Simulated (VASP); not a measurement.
# RaS (P-6m2) in VASP: further runs

Runs on RaS. Level: PBE. Tasks: single point.

Program: VASP 6.6.1. These are calculated values, not measurements. Logs are shortened: lines on timing, memory, paths and dates and some standing lists are left out, and cuts for length are marked.

### Step 1. The cell of the first run

Symmetry: P-6m2, No. 187, hexagonal system. Conventional cell: a = 4.490 Å, b = 4.490 Å, c = 4.084 Å, α = 90.00°, β = 90.00°, γ = 120.00°. Within 4.3 Å of Ra (site symmetry -6m2) lie 6 S at 3.30 Å and 2 Ra at 4.08 Å. S (site symmetry -6m2) has 6 Ra at 3.30 Å and 2 S at 4.08 Å within 4.3 Å.

### Step 2. Single point, PBE (35.66 Å³/atom)

The input, INCAR:

```
SYSTEM = RaS
PREC = Accurate ; ENCUT = 500
EDIFF = 1E-6 ; ISMEAR = 0
SIGMA = 0.05 ; LREAL = .False.
LASPH = .True. ; NELM = 120
ALGO = Normal ; ISIF = 2
LWAVE = .False. ; LCHARG = .False.
GGA = PE ; NBANDS = 15
GGA_COMPAT = .False.
```

The input, KPOINTS:

```
regular mesh
0
Gamma
  6 6 6
  0 0 0
```

The input, POSCAR:

```
RaS
1.0
    4.4904005085     -0.0000000001      0.0000000000
   -2.2452002541      3.8888009136      0.0000000000
    0.0000000000      0.0000000000      4.0837956164
Ra S
1 1
Direct
    0.0000000000      0.0000000000      0.0000000000
    0.6666666667      0.3333333333      0.5000000000
```

Potentials or basis: VASP PAW PBE potentials, release 64 (Ra_sv, S).

On the command line:

```console
cat potpaw_PBE.64/Ra_sv/POTCAR potpaw_PBE.64/S/POTCAR > POTCAR
mpirun -np 1 vasp_std > vasp.out
```

OUTCAR:

```text
SYSTEM = RaS
   PREC = Accurate
   ENCUT = 500
   EDIFF = 1E-6
   ISMEAR = 0
   LREAL = .False.
   LASPH = .True.
   NELM = 120
   ISIF = 2
   GGA = PE

 ion  position               nearest neighbor table
   1  0.000  0.000  0.000-
   2  0.667  0.333  0.500-

  LATTYP: Found a hexagonal cell.
 ALAT       =     4.4904005085
 C/A-ratio  =     0.9094501946

  Lattice vectors:

 A1 = (   4.4904005085,  -0.0000000001,   0.0000000000)
 A2 = (  -2.2452002541,   3.8888009136,   0.0000000000)
 A3 = (   0.0000000000,   0.0000000000,   4.0837956164)

Analysis of symmetry for initial positions (statically):
=====================================================================
 Subroutine PRICEL returns:
 Original cell was already a primitive cell.

 Routine SETGRP: Setting up the symmetry group for a
 hexagonal supercell.

 Subroutine GETGRP returns: Found 12 space group operations
 (whereof 12 operations were pure point group operations)
 out of a pool of 24 trial point group operations.

The static configuration has the point symmetry D_3h.

Analysis of symmetry for dynamics (positions and initial velocities):
=====================================================================
 Subroutine PRICEL returns:
 Original cell was already a primitive cell.

 Routine SETGRP: Setting up the symmetry group for a
 hexagonal supercell.

 Subroutine GETGRP returns: Found 12 space group operations
 (whereof 12 operations were pure point group operations)
 out of a pool of 24 trial point group operations.

The dynamic configuration has the point symmetry D_3h.

 Subroutine INISYM returns: Found 12 space group operations
 (whereof 12 operations are pure point group operations),
 and found     1 'primitive' translations

----------------------------------------------------------------------------------------

                                     Primitive cell

  volume of cell :      71.3124

  direct lattice vectors                    reciprocal lattice vectors
     4.490400508 -0.000000000  0.000000000     0.222697285  0.128574337  0.000000000
    -2.245200254  3.888800914  0.000000000     0.000000000  0.257148674  0.000000000
     0.000000000  0.000000000  4.083795616     0.000000000  0.000000000  0.244870237

  length of vectors
     4.490400508  4.490400508  4.083795616     0.257148674  0.257148674  0.244870237

  position of ions in fractional coordinates (direct lattice)
[... 84 lines left out ...]
   NFREE  =      0    steps in history (QN), initial steepest desc. (CG)
   ISIF   =      2    stress and relaxation
   ISYM   =      2    0-nonsym 1-usesym 2-fastsym
   POTIM  = 0.5000    time-step for ionic-motion
   TEBEG  =    0.0;   TEEND  =   0.0 temperature during run
   PSTRESS=    0.0 pullay stress
   NELECT =      16.0000    total number of electrons
   NUPDOWN=      -1.0000    fix difference up-down
   EMIN   =  10.00;   EMAX   =-10.00  energy-range for DOS
[... 5 lines left out ...]
     AMIX     =   0.40;   BMIX     =  1.00
     AMIX_MAG =   1.60;   BMIX_MAG =  1.00
  volume/ion in A,a.u.               =      35.66       240.62
  Fermi-wavevector in a.u.,A,eV,Ry     =   0.994779  1.879860 13.464122  0.989585
  Thomas-Fermi vector in A             =   2.126754
   LORBIT       =      0    0 simple, 1 ext, 2 COOP (PROOUT), +10 PAW based schemes
   GGA     = PE    functional components
   LHFCALC =     F    Hartree Fock is set to
   AEXX    =    0.0000 exact exchange contribution
   IVDW    =     0    specifies the selected vdW correction
   LEPSILON=     F    determine dielectric tensor
   LRPA    =     F    only Hartree local field effects (RPA)
 non-spin polarized calculation
 Gauss-broadening in eV      SIGMA  =   0.05
  energy-cutoff  :      500.00
  volume of cell :       71.31
 maximum number of plane-waves:      1830
 NGX is ok and might be reduce to    36
   NGX = 17   NGY = 17   NGZ = 15

 number of electron      15.9999999 magnetization

 Free energy of the ion-electron system (eV)
  ---------------------------------------------------
  ext. energy  EPLUGINS =         0.00000000
  ---------------------------------------------------
  free energy    TOTEN  =        -9.11681327 eV

  energy without entropy =       -9.11681327  energy(sigma->0) =       -9.11681327

 E-fermi :   2.9468     XC(G=0):  -8.6225

 val. band max:        2.6898882818   @ k =   0.0000   0.0000   0.0000
 cond. band min:       4.7165566298   @ k =   0.0000   0.0000   0.0000
 fundamental gap:      2.0266683480
 Fermi energy:         2.9467949237

 k-point     1 :       0.0000    0.0000    0.0000
  band No.  band energies     occupation
      1     -25.8959      2.00000
      2      -7.9370      2.00000
      3      -7.5049      2.00000
      4      -7.5049      2.00000
      5      -7.3405      2.00000
      6       1.9549      2.00000
      7       1.9549      2.00000
      8       2.6899      2.00000
      9       4.7166      0.00000
     10       5.2741      0.00000
     11       8.4245      0.00000
     12       8.4245      0.00000
     13       9.9475      0.00000
     14       9.9475      0.00000
[... 401 lines left out ...]
      2      -8.7191      2.00000
      3      -7.8697      2.00000
      4      -7.4852      2.00000
      5      -6.9748      2.00000
      6       1.1033      2.00000
      7       1.6285      2.00000
      8       1.7852      2.00000
      9       6.0311      0.00000
     10       7.3014      0.00000
     11       8.7145      0.00000
     12       9.3789      0.00000
     13      10.3277      0.00000
     14      10.9420      0.00000
     15      12.2106      0.00000

 [... further k-points ...]

------------------------ aborting loop because EDIFF is reached ----------------------------------------

  FORCE on cell =-STRESS in cart. coord.  units (eV):
  Direction    XX          YY          ZZ          XY          YZ          ZX
  --------------------------------------------------------------------------------------
  -------------------------------------------------------------------------------------
  Total        0.0219979      0.0219979      0.0666515      0.0000000      0.0000000      0.0000000
  in kB        0.4942267      0.4942267      1.4974622      0.0000000      0.0000000      0.0000000
  external PRESSURE =       0.8286386 kB  Pullay stress =       0.0000000 kB

 VOLUME and BASIS-vectors are now :
 -----------------------------------------------------------------------------
  energy-cutoff  :      500.00
  volume of cell :       71.31
      direct lattice vectors                 reciprocal lattice vectors
     4.490400508 -0.000000000  0.000000000     0.222697285  0.128574337  0.000000000
    -2.245200254  3.888800914  0.000000000     0.000000000  0.257148674  0.000000000
     0.000000000  0.000000000  4.083795616     0.000000000  0.000000000  0.244870237

 POSITION                                       TOTAL-FORCE (eV/Angst)
 -----------------------------------------------------------------------------------
      0.00000      0.00000      0.00000        -0.000000     -0.000000      0.000000
      2.24520      1.29627      2.04190         0.000000      0.000000      0.000000
 -----------------------------------------------------------------------------------
    total drift:                               -0.000000      0.000000     -0.000000

  FREE ENERGIE OF THE ION-ELECTRON SYSTEM (eV)
  ---------------------------------------------------
  free  energy   TOTEN  =        -9.1168132653 eV

  energy  without entropy=       -9.1168132653  energy(sigma->0) =       -9.11681327
```

OSZICAR:

```text
N       E                     dE             d eps       ncg     rms          rms(c)
DAV:   1     0.107427833396E+03    0.10743E+03   -0.60410E+03   840   0.885E+02
DAV:   2    -0.500566281207E+00   -0.10793E+03   -0.99791E+02  1093   0.180E+02
DAV:   3    -0.962387433052E+01   -0.91233E+01   -0.90341E+01  1232   0.601E+01
DAV:   4    -0.985148819420E+01   -0.22761E+00   -0.22736E+00  1242   0.117E+01
DAV:   5    -0.986188204618E+01   -0.10394E-01   -0.10394E-01  1425   0.185E+00    0.939E+00
DAV:   6    -0.913025231417E+01    0.73163E+00   -0.11011E+00  1078   0.538E+00    0.619E+00
DAV:   7    -0.910550719753E+01    0.24745E-01   -0.36988E-01  1177   0.309E+00    0.530E+00
DAV:   8    -0.911032213822E+01   -0.48149E-02   -0.32060E-02  1255   0.107E+00    0.326E+00
DAV:   9    -0.911636441073E+01   -0.60423E-02   -0.12686E-02   924   0.751E-01    0.744E-01
DAV:  10    -0.911606353325E+01    0.30088E-03   -0.41753E-04  1162   0.149E-01    0.217E-01
DAV:  11    -0.911675712504E+01   -0.69359E-03   -0.58580E-04   917   0.142E-01    0.747E-02
DAV:  12    -0.911680580836E+01   -0.48683E-04   -0.43521E-05  1078   0.395E-02    0.851E-02
DAV:  13    -0.911681272885E+01   -0.69205E-05   -0.13291E-05   959   0.232E-02    0.102E-02
DAV:  14    -0.911681326526E+01   -0.53641E-06   -0.12582E-06  1076   0.766E-03
   1 F= -.91168133E+01 E0= -.91168133E+01  d E =-.447084E-15
```

stdout:

```text
POSCAR found type information on POSCAR RaS
 POSCAR found :  2 types and       2 ions
 scaLAPACK will be used
 LDA part: xc-table for (Slater+PW92), standard interpolation
 POSCAR, INCAR and KPOINTS ok, starting setup
 FFT: planning ... GRIDC
 FFT: planning ... GRID_SOFT
 FFT: planning ... GRID
 WAVECAR not read
 entering main loop
```

Wall time 22 s (1 thread of AMD EPYC 9R45 (Zen 5), shared host); peak memory 0.18 GiB.

What came out:

- Free energy: -9.1168 eV
- Pressure: 0.1 GPa
- Band gap on the k mesh: 2.03 eV

Stress tensor (GPa, compression positive):
```
0.05 0.00 0.00
0.00 0.05 0.00
0.00 0.00 0.15
```

Caveat: spin-orbit coupling is left out, which moves the levels of the heavy elements. A k mesh can miss the band edges.

### Step 3. Single point, PBE (35.75 Å³/atom)

This run uses another cell than the first one, of 35.75 Å³/atom.

The input, INCAR:

```
PREC     = Accurate       # precision mode
ENCUT    = 500            # plane-wave cutoff, eV
EDIFF    = 1E-6           # SCF threshold, eV
ISMEAR   = 0              # smearing method
SIGMA    = 0.05           # smearing width, eV
LREAL    = False          # projectors in reciprocal space
LASPH    = True           # aspherical terms in the spheres
NELM     = 120            # most SCF steps
ALGO     = Normal         # electronic algorithm
ISIF     = 2              # what is computed and relaxed
LWAVE    = False          # write WAVECAR
LCHARG   = True           # write CHGCAR
GGA      = PE             # functional
LELF     = True           # ELF
LVHAR    = True         
NBANDS   = 15             # bands
GGA_COMPAT= False
```

The input, KPOINTS:

```
Automatic mesh
0
Gamma
  6 6 6
```

The input, POSCAR:

```
RaS
1.0
    4.4943745797     -0.0000000001      0.0000000000
   -2.2471872897      3.8922425602      0.0000000000
    0.0000000000      0.0000000000      4.0874098362
Ra S
1 1
Direct
    0.0000000000      0.0000000000      0.0000000000
    0.6666666667      0.3333333333      0.5000000000
```

Potentials or basis: VASP PAW PBE potentials, release 64 (Ra_sv, S).

On the command line:

```console
cat potpaw_PBE.64/Ra_sv/POTCAR potpaw_PBE.64/S/POTCAR > POTCAR
mpirun -np 1 vasp_std > vasp.out
```

Wall time 24 s (1 thread of AMD EPYC 9R45 (Zen 5), shared host); peak memory 0.18 GiB.

It converged, with:

| Property | Result |
| --- | --- |
| Free energy | -9.1169 eV |
| Pressure | 0.0 GPa |
| Band gap on the k mesh | 2.02 eV |

Stress tensor (GPa, compression positive):
```
-0.04  0.00  0.00
 0.00 -0.04  0.00
 0.00  0.00  0.04
```

Levels at points of the mesh, in eV from the valence-band top:
```tsv
k point	band 6	band 7	band 8	band 9	band 10	band 11
(0.00, 0.00, 0.00)	-0.73	-0.73	0.00	2.02	2.58	5.73
(0.50, 0.00, 0.00)	-1.91	-0.63	-0.37	2.44	5.40	6.10
(0.00, 0.00, 0.50)	-2.40	-0.69	-0.69	4.30	4.30	4.51
(0.50, 0.00, 0.50)	-1.41	-1.16	-1.01	3.76	4.94	7.54
```

Caveat: spin-orbit coupling is left out, which moves the levels of the heavy elements.

### Step 4. Single point, PBE

This run uses another cell than the first one, of 35.75 Å³/atom.

The input, INCAR:

```
SYSTEM = RaS
PREC = Accurate
ENCUT = 500
EDIFF = 1E-6
ISMEAR = 0
SIGMA = 0.05
LREAL = .FALSE.
LASPH = .TRUE.
NELM = 120
ALGO = Normal
ISIF = 2
LWAVE = .FALSE.
LCHARG = .TRUE.
GGA = PE
LELF = .TRUE.
LVHAR = .TRUE.
NBANDS = 15
GGA_COMPAT = .FALSE.
```

The input, KPOINTS:

```
Automatic mesh
0
G
  6 6 6
  0 0 0
```

POSCAR is that of step 3.

On the command line:

```console
cat potpaw_PBE.64/Ra_sv/POTCAR potpaw_PBE.64/S/POTCAR > POTCAR
mpirun -np 1 vasp_std > vasp.out
```

Wall time 24 s (1 thread of AMD EPYC 9R45 (Zen 5), shared host); peak memory 0.18 GiB.

The run converged. Its results:

```
Free energy            : -9.1169 eV
Pressure               : 0.0 GPa
Band gap on the k mesh : 2.02 eV
```

Stress tensor (GPa, compression positive):
```
-0.04  0.00  0.00
 0.00 -0.04  0.00
 0.00  0.00  0.04
```

Levels at points of the mesh, in eV from the valence-band top:
| k point | band 6 | band 7 | band 8 | band 9 | band 10 | band 11 |
| --- | --- | --- | --- | --- | --- | --- |
| (0.00, 0.00, 0.00) | -0.73 | -0.73 | 0.00 | 2.02 | 2.58 | 5.73 |
| (0.50, 0.00, 0.00) | -1.91 | -0.63 | -0.37 | 2.44 | 5.40 | 6.10 |
| (0.00, 0.00, 0.50) | -2.40 | -0.69 | -0.69 | 4.30 | 4.30 | 4.51 |
| (0.50, 0.00, 0.50) | -1.41 | -1.16 | -1.01 | 3.76 | 4.94 | 7.54 |

Caveat: spin-orbit coupling is left out, which moves the levels of the heavy elements.
